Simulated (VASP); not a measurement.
# Sn3GeO8 (R-3) in VASP: single point with PBE

Aim: the single point of Sn3GeO8 with PBE.

Program: VASP 6.6.1. These are calculated values, not measurements. Logs are shortened: lines on timing, memory, paths and dates and some standing lists are left out, and cuts for length are marked.

## Step 1: The cell of the first run

Symmetry: R-3, No. 148, trigonal system. The conventional cell has a = 7.097 Å, b = 7.097 Å, c = 8.964 Å, α = 90.00°, β = 90.00°, γ = 120.00°. Sn (site symmetry -1) has 6 O at 2.06 to 2.16 Å within 2.7 Å. Ge (site symmetry -3) has 6 O at 1.95 Å within 2.6 Å. O (site symmetry 3) has 3 Sn at 2.06 Å and 7 O at 2.66 to 2.75 Å within 2.8 Å. Within 3.0 Å of O (site symmetry 1) lie 1 Ge at 1.95 Å and 3 Sn at 2.13 to 2.93 Å and 9 O at 2.60 to 2.92 Å.

## Step 2: Single point, PBE

Contents of INCAR:

```
SYSTEM = Sn3GeO8
  PREC = Accurate
  ENCUT = 600
  EDIFF = 1E-6
  ISMEAR = 0
  SIGMA = 0.01
  LREAL = .FALSE.
  LASPH = .TRUE.
  NELM = 120
  ALGO = Normal
  ISIF = 2
  LWAVE = .FALSE.
  LCHARG = .FALSE.
  GGA = PE
  NBANDS = 64
  GGA_COMPAT = .FALSE.
```

Contents of KPOINTS:

```
regular mesh
0
G
  6 6 6
  0 0 0
```

Contents of POSCAR:

```
Sn3GeO8
1.0
    3.5483781599      2.0486570858      2.9879000386
   -3.5483781599      2.0486570858      2.9879000386
    0.0000000000     -4.0973141716      2.9879000386
Sn Ge O
3 1 8
Direct
    0.5000000000      0.0000000000      0.5000000000
    0.5000000000      0.5000000000      0.0000000000
    0.0000000000      0.5000000000      0.5000000000
    0.0000000000      0.0000000000      0.0000000000
    0.3516078007      0.3516078007      0.3516078007
    0.1493936700      0.6822852949      0.8382664188
    0.8382664188      0.1493936700      0.6822852949
    0.6822852949      0.8382664188      0.1493936700
    0.6483921993      0.6483921993      0.6483921993
    0.8506063300      0.3177147051      0.1617335812
    0.1617335812      0.8506063300      0.3177147051
    0.3177147051      0.1617335812      0.8506063300
```

Potentials or basis: VASP PAW PBE potentials, release 64 (Sn_d, Ge_d, O).

Command:

```sh
$ cat potpaw_PBE.64/Sn_d/POTCAR potpaw_PBE.64/Ge_d/POTCAR potpaw_PBE.64/O/POTCAR > POTCAR
$ mpirun -np 1 vasp_std > vasp.out
```

OUTCAR:

```text
SYSTEM = Sn3GeO8
   PREC = Accurate
   ENCUT = 600
   EDIFF = 1E-6
   ISMEAR = 0
   LREAL = .FALSE.
   LASPH = .TRUE.
   NELM = 120
   ISIF = 2
   GGA = PE

 ion  position               nearest neighbor table
   1  0.500  0.000  0.500-   5 2.06   9 2.06   7 2.13  11 2.13   8 2.16  12 2.16   2 3.55   2 3.55
                             3 3.55   3 3.55   3 3.62   3 3.62   2 3.62   2 3.62
   2  0.500  0.500  0.000-   5 2.06   9 2.06   8 2.13  12 2.13  10 2.16   6 2.16   1 3.55   3 3.55
                             1 3.55   3 3.55   1 3.62   1 3.62   3 3.62   3 3.62
   3  0.000  0.500  0.500-   5 2.06   9 2.06   6 2.13  10 2.13   7 2.16  11 2.16   2 3.55   2 3.55
                             1 3.55   1 3.55   1 3.62   1 3.62   2 3.62   2 3.62
   4  0.000  0.000  0.000-   8 1.95  12 1.95  11 1.95   7 1.95   6 1.95  10 1.95
   5  0.352  0.352  0.352-   2 2.06   1 2.06   3 2.06
   6  0.149  0.682  0.838-   4 1.95   3 2.13   2 2.16
   7  0.838  0.149  0.682-   4 1.95   1 2.13   3 2.16
   8  0.682  0.838  0.149-   4 1.95   2 2.13   1 2.16
   9  0.648  0.648  0.648-   2 2.06   1 2.06   3 2.06
  10  0.851  0.318  0.162-   4 1.95   3 2.13   2 2.16
  11  0.162  0.851  0.318-   4 1.95   1 2.13   3 2.16
  12  0.318  0.162  0.851-   4 1.95   2 2.13   1 2.16

  LATTYP: Found a trigonal (rhomboedric) cell.
 ALAT       =     5.0710482212
 COS(alpha) =     0.0207483544

  Lattice vectors:

 A1 = (   3.5483781599,   2.0486570858,   2.9879000386)
 A2 = (  -3.5483781599,   2.0486570858,   2.9879000386)
 A3 = (   0.0000000000,  -4.0973141716,   2.9879000386)

Analysis of symmetry for initial positions (statically):
=====================================================================
 Subroutine PRICEL returns:
 Original cell was already a primitive cell.

 Routine SETGRP: Setting up the symmetry group for a
 trigonal (rhombohedral) supercell.

 Subroutine GETGRP returns: Found  6 space group operations
 (whereof  6 operations were pure point group operations)
 out of a pool of 12 trial point group operations.

The static configuration has the point symmetry S_6 .

Analysis of symmetry for dynamics (positions and initial velocities):
=====================================================================
 Subroutine PRICEL returns:
 Original cell was already a primitive cell.

 Routine SETGRP: Setting up the symmetry group for a
 trigonal (rhombohedral) supercell.

 Subroutine GETGRP returns: Found  6 space group operations
 (whereof  6 operations were pure point group operations)
 out of a pool of 12 trial point group operations.

The dynamic configuration has the point symmetry S_6 .

 Subroutine INISYM returns: Found  6 space group operations
 (whereof  6 operations are pure point group operations),
 and found     1 'primitive' translations

----------------------------------------------------------------------------------------

                                     Primitive cell

  volume of cell :     130.3216

  direct lattice vectors                    reciprocal lattice vectors
     3.548378160  2.048657086  2.987900039     0.140909446  0.081354106  0.111561073
    -3.548378160  2.048657086  2.987900039    -0.140909446  0.081354106  0.111561073
     0.000000000 -4.097314172  2.987900039     0.000000000 -0.162708213  0.111561073

  length of vectors
     5.071048221  5.071048221  5.071048221     0.197281108  0.197281108  0.197281108

  position of ions in fractional coordinates (direct lattice)
     0.500000000  0.000000000  0.500000000
     0.500000000  0.500000000  0.000000000
     0.000000000  0.500000000  0.500000000
     0.000000000  0.000000000  0.000000000
     0.351607801  0.351607801  0.351607801
     0.149393670  0.682285295  0.838266419
     0.838266419  0.149393670  0.682285295
     0.682285295  0.838266419  0.149393670
     0.648392199  0.648392199  0.648392199
     0.850606330  0.317714705  0.161733581
     0.161733581  0.850606330  0.317714705
     0.317714705  0.161733581  0.850606330

  ion indices of the primitive-cell ions
   primitive index   ion index
                 1           1
                 2           2
                 3           3
                 4           4
                 5           5
                 6           6
                 7           7
                 8           8
                 9           9
                10          10
                11          11
                12          12

----------------------------------------------------------------------------------------

 KPOINTS: regular mesh

Automatic generation of k-mesh.
 Grid dimensions read from file:
 generate k-points for:    6    6    6

 Generating k-lattice:

  Cartesian coordinates                     Fractional coordinates (reciprocal lattice)
     0.023484908  0.013559018  0.018593512     0.166666667  0.000000000  0.000000000
    -0.023484908  0.013559018  0.018593512     0.000000000  0.166666667  0.000000000
     0.000000000 -0.027118035  0.018593512     0.000000000  0.000000000  0.166666667

  Length of vectors
     0.032880185  0.032880185  0.032880185

  Shift w.r.t. Gamma in fractional coordinates (k-lattice)
     0.000000000  0.000000000  0.000000000

 Subroutine IBZKPT returns following result:
 ===========================================

 Found     40 irreducible k-points:

 Following reciprocal coordinates:
            Coordinates               Weight
  0.000000  0.000000  0.000000      1.000000
  0.166667  0.000000  0.000000      6.000000
  0.333333  0.000000  0.000000      6.000000
  0.500000  0.000000  0.000000      3.000000
  0.166667  0.166667  0.000000      6.000000
  0.333333  0.166667  0.000000      6.000000
[... 16 lines left out ...]
  0.333333  0.333333  0.166667      6.000000
  0.500000  0.333333  0.166667      6.000000
 [... further k-points ...]
   k-points           NKPTS =     40   k-points in BZ     NKDIM =     40   number of bands    NBANDS=     64
   number of dos      NEDOS =    301   number of ions     NIONS =     12
   total plane-waves  NPLWV =  74088
   dimension x,y,z NGX =    42 NGY =   42 NGZ =   42
   dimension x,y,z NGXF=    84 NGYF=   84 NGZF=   84
   ions per type =               3   1   8
   NGX,Y,Z   is equivalent  to a cutoff of  13.77, 13.77, 13.77 a.u.
   NGXF,Y,Z  is equivalent  to a cutoff of  27.54, 27.54, 27.54 a.u.
 SYSTEM =  Sn3GeO8
   PREC   = accura    normal or accurate (medium, high low for compatibility)
   ISTART =      0    job   : 0-new  1-cont  2-samecut
   ICHARG =      2    charge: 1-file 2-atom 10-const
   ISPIN  =      1    spin polarized calculation?
   LNONCOLLINEAR =      F non collinear calculations
   LSORBIT =      F    spin-orbit coupling
   LASPH  =      T    aspherical Exc in radial PAW
   ENCUT  =  600.0 eV  44.10 Ry    6.64 a.u.  10.13 10.13 10.13*2*pi/ulx,y,z
   NELM   =    120;   NELMIN=  2; NELMDL= -5     # of ELM steps
   EDIFF  = 0.1E-05   stopping-criterion for ELM
   LREAL  =      F    real-space projection
   EDIFFG = 0.1E-04   stopping-criterion for IOM
   NSW    =      0    number of steps for IOM
   IBRION =     -1    ionic relax: 0-MD 1-quasi-New 2-CG
   NFREE  =      0    steps in history (QN), initial steepest desc. (CG)
   ISIF   =      2    stress and relaxation
   ISYM   =      2    0-nonsym 1-usesym 2-fastsym
   POTIM  = 0.5000    time-step for ionic-motion
   TEBEG  =    0.0;   TEEND  =   0.0 temperature during run
   PSTRESS=    0.0 pullay stress
   NELECT =     104.0000    total number of electrons
   NUPDOWN=      -1.0000    fix difference up-down
   EMIN   =  10.00;   EMAX   =-10.00  energy-range for DOS
   EFERMI =   0.00;   METHOD = LEGACY
   ISMEAR =     0;   SIGMA  =   0.01  broadening in eV -4-tet -1-fermi 0-gaus
   EFERMI_NEDOS =   21; number of points for ismear=-14 and -15
   IALGO  =     38    algorithm
   IMIX   =      4    mixing-type and parameters
     AMIX     =   0.40;   BMIX     =  1.00
     AMIX_MAG =   1.60;   BMIX_MAG =  1.00
  volume/ion in A,a.u.               =      10.86        73.29
  Fermi-wavevector in a.u.,A,eV,Ry     =   1.518496  2.869542 31.372742  2.305831
  Thomas-Fermi vector in A             =   2.627609
   LORBIT       =      0    0 simple, 1 ext, 2 COOP (PROOUT), +10 PAW based schemes
   GGA     = PE    functional components
   LHFCALC =     F    Hartree Fock is set to
   AEXX    =    0.0000 exact exchange contribution
   IVDW    =     0    specifies the selected vdW correction
   LEPSILON=     F    determine dielectric tensor
   LRPA    =     F    only Hartree local field effects (RPA)
 non-spin polarized calculation
 Gauss-broadening in eV      SIGMA  =   0.01
  energy-cutoff  :      600.00
  volume of cell :      130.32
 maximum number of plane-waves:      4365
 NGX is ok and might be reduce to    42
   NGX = 21   NGY = 21   NGZ = 21

 number of electron     104.0000028 magnetization

 Free energy of the ion-electron system (eV)
  ---------------------------------------------------
  ext. energy  EPLUGINS =         0.00000000
  ---------------------------------------------------
  free energy    TOTEN  =       -73.61620206 eV

  energy without entropy =      -73.61620206  energy(sigma->0) =      -73.61620206

 E-fermi :   6.6815     XC(G=0): -11.8550

 val. band max:        6.5958496084   @ k =  -0.3333   0.0000  -0.1667
 cond. band min:       7.1889963422   @ k =   0.0000   0.0000   0.0000
 fundamental gap:      0.5931467338
 Fermi energy:         6.6815002882

 k-point     1 :       0.0000    0.0000    0.0000
  band No.  band energies     occupation
      1     -17.1945      2.00000
      2     -17.1945      2.00000
      3     -17.0705      2.00000
      4     -17.0165      2.00000
      5     -17.0165      2.00000
      6     -14.6496      2.00000
[... 56 lines left out ...]
     63      15.6906      0.00000
     64      18.2693      0.00000

 k-point     2 :       0.1667    0.0000    0.0000
  band No.  band energies     occupation
      1     -17.1941      2.00000
      2     -17.1935      2.00000
      3     -17.0705      2.00000
      4     -17.0165      2.00000
      5     -17.0164      2.00000
      6     -14.6077      2.00000
[... 56 lines left out ...]
     63      15.7012      0.00000
     64      17.8599      0.00000

 k-point     3 :       0.3333    0.0000    0.0000
  band No.  band energies     occupation
      1     -17.1932      2.00000
      2     -17.1916      2.00000
      3     -17.0703      2.00000
      4     -17.0164      2.00000
      5     -17.0162      2.00000
      6     -14.4970      2.00000
[... 1396 lines left out ...]
     63      16.5976      0.00000
     64      17.8525      0.00000

 k-point    24 :       0.5000    0.3333    0.1667
  band No.  band energies     occupation
      1     -17.1927      2.00000
      2     -17.1912      2.00000
      3     -17.0703      2.00000
      4     -17.0163      2.00000
      5     -17.0160      2.00000
      6     -14.4662      2.00000
[... 56 lines left out ...]
     63      17.1870      0.00000
     64      17.5794      0.00000

 [... further k-points ...]

------------------------ aborting loop because EDIFF is reached ----------------------------------------

  FORCE on cell =-STRESS in cart. coord.  units (eV):
  Direction    XX          YY          ZZ          XY          YZ          ZX
  --------------------------------------------------------------------------------------
  -------------------------------------------------------------------------------------
  Total        0.2275394      0.2275394      0.2399961      0.0000004     -0.0000000     -0.0000000
  in kB        2.7973751      2.7973751      2.9505182      0.0000051     -0.0000000     -0.0000000
  external PRESSURE =       2.8484228 kB  Pullay stress =       0.0000000 kB

 VOLUME and BASIS-vectors are now :
 -----------------------------------------------------------------------------
  energy-cutoff  :      600.00
  volume of cell :      130.32
      direct lattice vectors                 reciprocal lattice vectors
     3.548378160  2.048657086  2.987900039     0.140909446  0.081354106  0.111561073
    -3.548378160  2.048657086  2.987900039    -0.140909446  0.081354106  0.111561073
     0.000000000 -4.097314172  2.987900039     0.000000000 -0.162708213  0.111561073

 POSITION                                       TOTAL-FORCE (eV/Angst)
 -----------------------------------------------------------------------------------
      1.77419     -1.02433      2.98790         0.000000      0.000000      0.000000
      0.00000      2.04866      2.98790         0.000000      0.000000      0.000000
     -1.77419     -1.02433      2.98790         0.000000      0.000000      0.000000
      0.00000      0.00000      0.00000         0.000000      0.000000      0.000000
      0.00000      0.00000      3.15171         0.000000      0.000000      0.007812
     -1.89090     -1.73082      4.98963        -0.010512     -0.002080      0.010347
      2.44438     -0.77216      4.98963         0.007057     -0.008064      0.010347
     -0.55348      2.50298      4.98963         0.003455      0.010144      0.010347
      0.00000      0.00000      5.81199         0.000000      0.000000     -0.007812
      1.89090      1.73082      3.97407         0.010512      0.002080     -0.010347
     -2.44438      0.77216      3.97407        -0.007057      0.008064     -0.010347
      0.55348     -2.50298      3.97407        -0.003455     -0.010144     -0.010347
 -----------------------------------------------------------------------------------
    total drift:                                0.000000      0.000000      0.000000

  FREE ENERGIE OF THE ION-ELECTRON SYSTEM (eV)
  ---------------------------------------------------
  free  energy   TOTEN  =       -73.6162020619 eV

  energy  without entropy=      -73.6162020619  energy(sigma->0) =      -73.61620206
```

It took 9.4 min on 1 thread of Intel Xeon 8481C, shared host; peak memory 0.46 GiB.

Results:

```
Free energy            : -73.6162 eV
Pressure               : 0.3 GPa
Largest force          : 0.015 eV/Å
Band gap on the k mesh : 0.59 eV (least direct gap 0.65 eV)
```

Forces on the atoms (eV/Å):
```
Sn   0.000  0.000  0.000
Sn   0.000  0.000  0.000
Sn   0.000  0.000  0.000
Ge   0.000  0.000  0.000
O    0.000  0.000  0.008
O   -0.011 -0.002  0.010
O    0.007 -0.008  0.010
O    0.003  0.010  0.010
O    0.000  0.000 -0.008
O    0.011  0.002 -0.010
O   -0.007  0.008 -0.010
O   -0.003 -0.010 -0.010
```

Caveat: semilocal functionals underestimate gaps, and a narrow one can read as zero; spin-orbit coupling is left out, which moves the levels of the heavy elements. A k mesh can miss the band edges.
